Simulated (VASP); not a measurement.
# Mg in VASP: single point with PBE

Aim: the single point of Mg with PBE.

All numbers are computed with VASP 6.6.1; they aren't measurements. Logs are shortened: lines on timing, memory, paths and dates and some standing lists are left out, and cuts for length are marked.

## Step 1: The cell of the first run

The cell holds a sublattice, 1 atom: a = 3.527 Å, b = 3.527 Å, c = 3.527 Å, α = 90.00°, β = 90.00°, γ = 90.00°.

## Step 2: Single point, PBE

Input file INCAR:

```
SYSTEM = Mg
ALGO     = Normal         ! electronic algorithm
EDIFF    = 1E-6           ! SCF threshold, eV
ENCUT    = 520            ! plane-wave cutoff, eV
GGA      = PE             ! functional
GGA_COMPAT= .False.      
ISIF     = 2              ! what is computed and relaxed
ISMEAR   = 0              ! smearing method
LASPH    = .True.         ! aspherical terms in the spheres
LCHARG   = .True.         ! write CHGCAR
LELF     = .True.         ! ELF
LREAL    = .False.        ! projectors in reciprocal space
LVHAR    = .True.       
LWAVE    = .False.        ! write WAVECAR
NBANDS   = 7              ! bands
NELM     = 120            ! most SCF steps
PREC     = Accurate       ! precision mode
SIGMA    = 0.1            ! smearing width, eV
```

Input file KPOINTS:

```
k-points
0
Gamma
  10 10 10
  0 0 0
```

Input file POSCAR:

```
Mg
1.0
    3.5266200000      0.0000000000      0.0000000000
    0.0000000000      3.5266200000      0.0000000000
    0.0000000000      0.0000000000      3.5266200000
Mg
1
Direct
    0.0000000000      0.0000000000      0.0000000000
```

Potentials or basis: VASP PAW PBE potentials, release 64 (Mg).

Command:

```sh
$ cat potpaw_PBE.64/Mg/POTCAR > POTCAR
$ mpirun -np 1 vasp_std > vasp.out
```

OUTCAR:

```text
SYSTEM = Mg
   EDIFF = 1E-6
   ENCUT = 520
   GGA = PE
   ISIF = 2
   ISMEAR = 0
   LASPH = .True.
   LREAL = .False.
   NELM = 120
   PREC = Accurate

 ion  position               nearest neighbor table
   1  0.000  0.000  0.000-

  LATTYP: Found a simple cubic cell.
 ALAT       =     3.5266200000

  Lattice vectors:

 A1 = (   3.5266200000,   0.0000000000,   0.0000000000)
 A2 = (   0.0000000000,   3.5266200000,   0.0000000000)
 A3 = (   0.0000000000,   0.0000000000,   3.5266200000)

Analysis of symmetry for initial positions (statically):
=====================================================================
 Subroutine PRICEL returns:
 Original cell was already a primitive cell.

 Routine SETGRP: Setting up the symmetry group for a
 simple cubic supercell.

 Subroutine GETGRP returns: Found 48 space group operations
 (whereof 48 operations were pure point group operations)
 out of a pool of 48 trial point group operations.

The static configuration has the point symmetry O_h .

Analysis of symmetry for dynamics (positions and initial velocities):
=====================================================================
 Subroutine PRICEL returns:
 Original cell was already a primitive cell.

 Routine SETGRP: Setting up the symmetry group for a
 simple cubic supercell.

 Subroutine GETGRP returns: Found 48 space group operations
 (whereof 48 operations were pure point group operations)
 out of a pool of 48 trial point group operations.

The dynamic configuration has the point symmetry O_h .

 Subroutine INISYM returns: Found 48 space group operations
 (whereof 48 operations are pure point group operations),
 and found     1 'primitive' translations

----------------------------------------------------------------------------------------

                                     Primitive cell

  volume of cell :      43.8607

  direct lattice vectors                    reciprocal lattice vectors
     3.526620000  0.000000000  0.000000000     0.283557627  0.000000000  0.000000000
     0.000000000  3.526620000  0.000000000     0.000000000  0.283557627  0.000000000
     0.000000000  0.000000000  3.526620000     0.000000000  0.000000000  0.283557627

  length of vectors
     3.526620000  3.526620000  3.526620000     0.283557627  0.283557627  0.283557627

  position of ions in fractional coordinates (direct lattice)
     0.000000000  0.000000000  0.000000000

  ion indices of the primitive-cell ions
   primitive index   ion index
                 1           1

----------------------------------------------------------------------------------------

 KPOINTS: k-points

Automatic generation of k-mesh.
 Grid dimensions read from file:
 generate k-points for:   10   10   10

 Generating k-lattice:

  Cartesian coordinates                     Fractional coordinates (reciprocal lattice)
     0.028355763  0.000000000  0.000000000     0.100000000  0.000000000  0.000000000
     0.000000000  0.028355763  0.000000000     0.000000000  0.100000000  0.000000000
     0.000000000  0.000000000  0.028355763     0.000000000  0.000000000  0.100000000

  Length of vectors
     0.028355763  0.028355763  0.028355763

  Shift w.r.t. Gamma in fractional coordinates (k-lattice)
     0.000000000  0.000000000  0.000000000

 Subroutine IBZKPT returns following result:
 ===========================================

 Found     56 irreducible k-points:

 Following reciprocal coordinates:
            Coordinates               Weight
  0.000000  0.000000  0.000000      1.000000
  0.100000  0.000000  0.000000      6.000000
  0.200000  0.000000  0.000000      6.000000
  0.300000  0.000000  0.000000      6.000000
  0.400000  0.000000  0.000000      6.000000
  0.500000  0.000000  0.000000      3.000000
[... 16 lines left out ...]
  0.200000  0.100000  0.100000     24.000000
  0.300000  0.100000  0.100000     24.000000
 [... further k-points ...]
   k-points           NKPTS =     56   k-points in BZ     NKDIM =     56   number of bands    NBANDS=      7
   number of dos      NEDOS =    301   number of ions     NIONS =      1
   total plane-waves  NPLWV =  21952
   dimension x,y,z NGX =    28 NGY =   28 NGZ =   28
   dimension x,y,z NGXF=    56 NGYF=   56 NGZF=   56
   ions per type =               1
   NGX,Y,Z   is equivalent  to a cutoff of  13.20, 13.20, 13.20 a.u.
   NGXF,Y,Z  is equivalent  to a cutoff of  26.40, 26.40, 26.40 a.u.
 SYSTEM =  Mg
   PREC   = accura    normal or accurate (medium, high low for compatibility)
   ISTART =      0    job   : 0-new  1-cont  2-samecut
   ICHARG =      2    charge: 1-file 2-atom 10-const
   ISPIN  =      1    spin polarized calculation?
   LNONCOLLINEAR =      F non collinear calculations
   LSORBIT =      F    spin-orbit coupling
   LASPH  =      T    aspherical Exc in radial PAW
   ENCUT  =  520.0 eV  38.22 Ry    6.18 a.u.   6.56  6.56  6.56*2*pi/ulx,y,z
   NELM   =    120;   NELMIN=  2; NELMDL= -5     # of ELM steps
   EDIFF  = 0.1E-05   stopping-criterion for ELM
   LREAL  =      F    real-space projection
   EDIFFG = 0.1E-04   stopping-criterion for IOM
   NSW    =      0    number of steps for IOM
   IBRION =     -1    ionic relax: 0-MD 1-quasi-New 2-CG
   NFREE  =      0    steps in history (QN), initial steepest desc. (CG)
   ISIF   =      2    stress and relaxation
   ISYM   =      2    0-nonsym 1-usesym 2-fastsym
   POTIM  = 0.5000    time-step for ionic-motion
   TEBEG  =    0.0;   TEEND  =   0.0 temperature during run
   PSTRESS=    0.0 pullay stress
   NELECT =       2.0000    total number of electrons
   NUPDOWN=      -1.0000    fix difference up-down
   EMIN   =  10.00;   EMAX   =-10.00  energy-range for DOS
   EFERMI =   0.00;   METHOD = LEGACY
   ISMEAR =     0;   SIGMA  =   0.10  broadening in eV -4-tet -1-fermi 0-gaus
   EFERMI_NEDOS =   21; number of points for ismear=-14 and -15
   IALGO  =     38    algorithm
   IMIX   =      4    mixing-type and parameters
     AMIX     =   0.40;   BMIX     =  1.00
     AMIX_MAG =   1.60;   BMIX_MAG =  1.00
  volume/ion in A,a.u.               =      43.86       295.99
  Fermi-wavevector in a.u.,A,eV,Ry     =   0.584870  1.105244  4.654188  0.342073
  Thomas-Fermi vector in A             =   1.630736
   LORBIT       =      0    0 simple, 1 ext, 2 COOP (PROOUT), +10 PAW based schemes
   GGA     = PE    functional components
   LHFCALC =     F    Hartree Fock is set to
   AEXX    =    0.0000 exact exchange contribution
   IVDW    =     0    specifies the selected vdW correction
   LEPSILON=     F    determine dielectric tensor
   LRPA    =     F    only Hartree local field effects (RPA)
 non-spin polarized calculation
 Gauss-broadening in eV      SIGMA  =   0.10
  energy-cutoff  :      520.00
  volume of cell :       43.86
 maximum number of plane-waves:      1208
 NGX is ok and might be reduce to    28
   NGX = 13   NGY = 13   NGZ = 13

 number of electron       2.0000000 magnetization

 Free energy of the ion-electron system (eV)
  ---------------------------------------------------
  ext. energy  EPLUGINS =         0.00000000
  ---------------------------------------------------
  free energy    TOTEN  =        -0.81413195 eV

  energy without entropy =       -0.80914773  energy(sigma->0) =       -0.81163984

 E-fermi :  -0.0367     XC(G=0):  -6.6140

 val. band max:       -0.0664146743   @ k =   0.5000   0.3000   0.3000
 cond. band min:       0.0094395411   @ k =   0.4000   0.1000   0.1000
 fundamental gap:      0.0758542154
 Fermi energy:        -0.0367479188

 k-point     1 :       0.0000    0.0000    0.0000
  band No.  band energies     occupation
      1      -4.6483      2.00000
      2       6.6516      0.00000
      3       6.6516      0.00000
      4       6.6985      0.00000
      5       6.6985      0.00000
      6       6.6985      0.00000
      7       9.6443      0.00000

 k-point     2 :       0.1000    0.0000    0.0000
  band No.  band energies     occupation
      1      -4.5301      2.00000
      2       4.7645      0.00000
      3       6.7553      0.00000
      4       6.8022      0.00000
      5       6.8022      0.00000
      6       8.1645      0.00000
      7      10.3594      0.00000

 k-point     3 :       0.2000    0.0000    0.0000
  band No.  band energies     occupation
      1      -4.1773      2.00000
      2       2.9084      0.00000
      3       7.0586      0.00000
      4       7.1108      0.00000
      5       7.1108      0.00000
      6       8.9355      0.00000
      7      12.2655      0.00000

 k-point     4 :       0.3000    0.0000    0.0000
  band No.  band energies     occupation
      1      -3.5978      2.00000
      2       1.2280      0.00000
      3       7.5283      0.00000
      4       7.6126      0.00000
      5       7.6126      0.00000
      6       9.6208      0.00000
      7      12.2570      0.00000

 k-point     5 :       0.4000    0.0000    0.0000
  band No.  band energies     occupation
      1      -2.8235      2.00000
      2      -0.2139      1.98776
      3       8.0575      0.00000
      4       8.2552      0.00000
      5       8.2552      0.00000
      6      10.4171      0.00000
      7      10.9717      0.00000
[... 161 lines left out ...]
 k-point    22 :       0.1000    0.1000    0.1000
  band No.  band energies     occupation
      1      -4.2937      2.00000
      2       4.7536      0.00000
      3       4.7536      0.00000
      4       5.7659      0.00000
      5       9.2385      0.00000
      6       9.2385      0.00000
      7      11.0550      0.00000

 k-point    23 :       0.2000    0.1000    0.1000
  band No.  band energies     occupation
      1      -3.9412      2.00000
      2       3.1029      0.00000
      3       5.0654      0.00000
      4       5.8873      0.00000
      5       9.5283      0.00000
      6      10.4023      0.00000
      7      12.1479      0.00000

 k-point    24 :       0.3000    0.1000    0.1000
  band No.  band energies     occupation
      1      -3.3619      2.00000
      2       1.4457      0.00000
      3       5.5637      0.00000
      4       6.4124      0.00000
      5       9.9282      0.00000
      6      10.4842      0.00000
      7      10.7667      0.00000

 [... further k-points ...]

------------------------ aborting loop because EDIFF is reached ----------------------------------------

  FORCE on cell =-STRESS in cart. coord.  units (eV):
  Direction    XX          YY          ZZ          XY          YZ          ZX
  --------------------------------------------------------------------------------------
  -------------------------------------------------------------------------------------
  Total       -1.0437261     -1.0437261     -1.0437261      0.0000000      0.0000000      0.0000000
  in kB      -38.1259903    -38.1259903    -38.1259903      0.0000000      0.0000000      0.0000000
  external PRESSURE =     -38.1259903 kB  Pullay stress =       0.0000000 kB

 VOLUME and BASIS-vectors are now :
 -----------------------------------------------------------------------------
  energy-cutoff  :      520.00
  volume of cell :       43.86
      direct lattice vectors                 reciprocal lattice vectors
     3.526620000  0.000000000  0.000000000     0.283557627  0.000000000  0.000000000
     0.000000000  3.526620000  0.000000000     0.000000000  0.283557627  0.000000000
     0.000000000  0.000000000  3.526620000     0.000000000  0.000000000  0.283557627

 POSITION                                       TOTAL-FORCE (eV/Angst)
 -----------------------------------------------------------------------------------
      0.00000      0.00000      0.00000         0.000000      0.000000      0.000000
 -----------------------------------------------------------------------------------
    total drift:                                0.000000     -0.000000     -0.000000

  FREE ENERGIE OF THE ION-ELECTRON SYSTEM (eV)
  ---------------------------------------------------
  free  energy   TOTEN  =        -0.8141319474 eV

  energy  without entropy=       -0.8091477286  energy(sigma->0) =       -0.81163984
```

Run time: 13 s. Hardware: 1 thread of AMD EPYC 7R43 (Zen 3), shared host; peak memory 0.12 GiB.

Results:

| Quantity | Value |
| --- | --- |
| Free energy | -0.8141 eV |
| Pressure | -3.8 GPa |
| Band gap on the k mesh | zero (bands 1 and 2 overlap by 4.11 eV) |

The gap in the log of VASP goes by the Fermi energy; the results here count the filled bands.